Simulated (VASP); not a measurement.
BaTiO3, 5 atoms in the cell. The structure is trigonal, space group R3m (No. 160). Conventional cell: a = 5.792 Å, b = 5.792 Å, c = 7.132 Å, α = 90.00°, β = 90.00°, γ = 120.00°. Ba (site symmetry 3m) has 12 O at 2.80 to 3.02 Å and 8 Ti at 3.45 to 3.68 Å within 3.7 Å. Ti (site symmetry 3m) has 6 O at 1.85 to 2.27 Å within 2.5 Å. O (site symmetry m) has 2 Ti at 1.85 to 2.27 Å within 2.5 Å. 

```yaml
Program: VASP 6.6.1
Task: single point
Functional: r2SCAN
Potentials_or_basis: VASP PAW PBE potentials, release 64 (Ba_sv, Ti_sv, O)
Cutoff: 520 eV
k_mesh: 8 × 8 × 8
Occupations: fermi-dirac, width 0.02 eV
Spin: no spin polarisation
Dipole_correction: no
Further_INCAR_settings: ALGO = Normal; EDIFF = 1e-06; NBANDS = 28
```

Potentials or basis: VASP PAW PBE potentials, release 64 (Ba_sv, Ti_sv, O).

Launch:

```console
$ cat potpaw_PBE.64/Ba_sv/POTCAR potpaw_PBE.64/Ti_sv/POTCAR potpaw_PBE.64/O/POTCAR > POTCAR
$ cp INCAR.step1 INCAR
$ mpirun -np 1 vasp_std > vasp.out
$ cp INCAR.step2 INCAR
$ mpirun -np 1 vasp_std > vasp.out
```

Hardware: 1 thread of AMD EPYC 9R45 96-Core Processor (Zen 5), with other jobs on the host.

Question: Estimate the wall time of this run.

Answer: Run time: 3.9 min on 1 thread of AMD EPYC 9R45 96-Core Processor (Zen 5), with other jobs on the host, peak memory 0.24 GiB. Counts: k points 65.
